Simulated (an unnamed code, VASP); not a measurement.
**One calculation of CoO, two programs**

INCAR

```
SYSTEM = CoO
ALGO = Normal ; EDIFF = 1E-7
EDIFFG = -0.001 ; ENCUT = 600
GGA = PE ; GGA_COMPAT = .False.
IBRION = 2 ; ISIF = 3
ISMEAR = 0 ; ISPIN = 2
LASPH = .True. ; LCHARG = .False.
LDAU = .True. ; LDAUJ = 0 0
LDAUL = 2 -1 ; LDAUPRINT = 1
LDAUTYPE = 2 ; LDAUU = 3.3 0
LMAXMIX = 4 ; LORBIT = 11
LREAL = .False. ; LWAVE = .False.
MAGMOM = 2.79 0.28 ; NELM = 200
NELMIN = 4 ; NSW = 80
PREC = Accurate ; SIGMA = 0.2
```

File KPOINTS:

```
k-points
0
Gamma
  16 16 16
  0 0 0
```

Contents of POSCAR:

```
CoO
1.0
    0.0000000000      2.1356021795      2.1356021795
    2.1356021795      0.0000000000      2.1356021795
    2.1356021795      2.1356021795      0.0000000000
Co O
1 1
Direct
    0.0000000000      0.0000000000      0.0000000000
    0.5000000000      0.5000000000      0.5000000000
```

Input for the unnamed code:

```yaml
crystal:
  lattice:
    - [0.0, 2.1356021795, 2.1356021795]
    - [2.1356021795, 0.0, 2.1356021795]
    - [2.1356021795, 2.1356021795, 0.0]
  atoms:
    - { symbol: Co, position: [0.0, 0.0, 0.0], spin: 2.79 }
    - { symbol: O, position: [0.5, 0.5, 0.5], spin: 0.28 }
basis:
  ecutwfc: 420
kpoints:
  mp_grid: { grid: [16, 16, 16] }
hamiltonian:
  xc: pbe
  pseudopotentials: { kind: paw }
  hubbard: { sites: [{ species: Co, l: d, u_eff: 3.3 }] }
scf:
  occupations: { method: gaussian, width: 0.2 }
output:
  forces: true
  stress: true
  eigenvalues: true
  populations: true
magnetization:
  spin_polarized: true
relax:
  adjacent_minimum: "off"
  f_tol: 0.001
  max_steps: 60
  cell: { stress_tol: 0.01 }
```

Alike in both runs: task relaxation of cell and atoms; functional PBE; k mesh 16 × 16 × 16; occupations gaussian, width 0.2 eV; collinear spin; Hubbard terms Co d U = 3.3 eV.

|  | VASP | unnamed code |
| --- | --- | --- |
| version | VASP 6.6.1 | unnamed code |
| potentials or method | VASP PAW PBE potentials, release 64 (Co, O) | scalar-relativistic, plane waves, PAW |
| plane-wave cutoff (eV) | 600 | 420 |
| valence electrons in the cell | 15 | 23 |

The unnamed code gave:

- gap on the k mesh at the Fermi level, each at its own relaxed structure (eV): none
- net moment per atom (μB): 1.42
- size of the moment on the site where the two differ most (μB): 2.50
- relaxed volume (Å³/atom): 9.74
- relaxed length of the cell vector where the two differ most in proportion (Å): 3.020

Problem. Estimate VASP's values.

Solution. gap on the k mesh at the Fermi level, each at its own relaxed structure (eV): none; net moment per atom (μB): 1.49; size of the moment on the site where the two differ most (μB): 2.72; relaxed volume (Å³/atom): 9.58; relaxed length of the cell vector where the two differ most in proportion (Å): 3.004.

Site moments also hang on the region over which each program counts them. The programs project onto different local orbitals, so the same U acts differently, and such runs can settle in different states. A gap of «none» marks a metal or a gap that the smearing closes. VASP's potentials hold 15 valence electrons a cell and the unnamed code's 23, so a difference there can come from the potentials and not from the codes. The unnamed code's warnings: filled band counts differ across k points.

Time and hardware:

|  | unnamed code | VASP |
| --- | --- | --- |
| wall time | 5.6 s | not given |
| run on | 4 threads | 1 core |
| processor | Intel Xeon 6975P-C (Granite Rapids) | virtual AMD Turin |
| launch command | `dft run input.yaml --threads 4 --pin off --max-ram 10240MiB --backend cpu --events-out ev --progress --plain --runs-dir out` | `mpirun -np 1 vasp_std > vasp.out` |

Each time is that of a single run on a shared host, so it is rough. The unnamed code's time covers its whole relaxation, of 3 steps. The unnamed code was a development build. These times show the scale of the cost.
